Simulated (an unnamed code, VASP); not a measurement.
**InGaAs: VASP beside the unnamed code**

```
CELL_PARAMETERS angstrom
4.33535 0.00000 0.00000
-2.16768 3.75453 0.00000
0.00000 0.00000 17.66953
ATOMIC_POSITIONS crystal
In 0.33333 0.66667 0.26427
As 0.66667 0.33333 0.22638
Ga 0.00000 0.00000 0.44481
```

Alike in both runs: task single point; functional PBE; dispersion D3(BJ); k mesh 6 × 6 × 1; occupations gaussian, width 0.05 eV; collinear spin.

|  | VASP | unnamed code |
| --- | --- | --- |
| version | VASP 6.6.1 | unnamed code |
| potentials or method | VASP PAW PBE potentials, release 64 (In_d, As, Ga_d), cutoff 400 eV | scalar-relativistic, plane waves, PAW |
| valence electrons in the cell | 31 | 41 |

```tsv
	VASP	unnamed code	unnamed code less VASP
gap on the k mesh at the Fermi level (eV)	none	none	-
rms of the force components (eV/Å)	0.253	0.252	-0.0008
net moment per atom (μB)	0.00	0.00	0.000
```

Atom by atom the forces differ by 0.001 eV/Å (rms over components). A gap of «none» marks a metal or a gap that the smearing closes. VASP's potentials hold 31 valence electrons a cell and the unnamed code's 41, so a difference there can come from the potentials and not from the codes. The unnamed code's warnings: seeded moment not kept, stability check not made.

Cost of the runs:

|  | VASP | unnamed code |
| --- | --- | --- |
| wall time | not given | 18 s |
| run on | 1 core | 1 thread |
| processor | Intel Xeon 8259CL | Arm Neoverse V2 |
| launch command | `mpirun -np 1 vasp_std > vasp.out` | `dft run input.yaml --threads 1 --pin off --max-ram 3072MiB --backend cpu --events-out ev --progress --plain --runs-dir out` |

Each time is that of a single run on a host shared with other jobs, which can slow it. A time includes anything else that the run computed. The unnamed code was a development build. These times show the scale of the cost.
